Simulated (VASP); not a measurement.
Al5TeO4, 10 atoms in the cell. It takes space group P-3m1 (No. 164, trigonal). The conventional cell has a = 3.048 Å, b = 3.048 Å, c = 17.238 Å, α = 90.00°, β = 90.00°, γ = 120.00°. Al (site symmetry -3m) has 6 O at 2.01 Å within 2.7 Å. Within 2.3 Å of Al (site symmetry 3m) lie 3 O at 1.76 Å. Al (site symmetry 3m) has 9 Al at 3.05 to 3.34 Å and 3 Te at 3.21 Å and 3 O at 3.35 Å within 4.0 Å. Within 4.0 Å of Te (site symmetry -3m) lie 6 Te at 3.05 Å and 6 Al at 3.21 Å. O (site symmetry 3m) has 6 Al at 2.01 to 2.75 Å and 6 O at 2.63 to 2.74 Å within 2.8 Å. O (site symmetry 3m) has 3 Al at 1.76 Å within 2.3 Å. 

- Program: VASP 6.6.1
- Task: single point
- Functional: PBE
- Potentials or basis: VASP PAW PBE potentials, release 64 (Al, Te, O)
- Cutoff: 520 eV
- k mesh: 6 × 6 × 2
- Occupations: gaussian, width 0.1 eV
- Spin: no spin polarisation
- Dipole correction: no
- Further INCAR settings: ALGO = Normal; EDIFF = 1e-06; NBANDS = 34

Potentials or basis: VASP PAW PBE potentials, release 64 (Al, Te, O).

The run is started by

```console
$ cat potpaw_PBE.64/Al/POTCAR potpaw_PBE.64/Te/POTCAR potpaw_PBE.64/O/POTCAR > POTCAR
$ mpirun -np 1 vasp_std > vasp.out
```

Hardware: 1 thread of Intel(R) Xeon(R) Platinum 8488C (Sapphire Rapids) (shared host).

How long does it take, and how much memory?

It took 82 s on 1 thread of Intel(R) Xeon(R) Platinum 8488C (Sapphire Rapids), on a shared host, peak memory 0.27 GiB. Counts: scf iterations 16, k points 14.
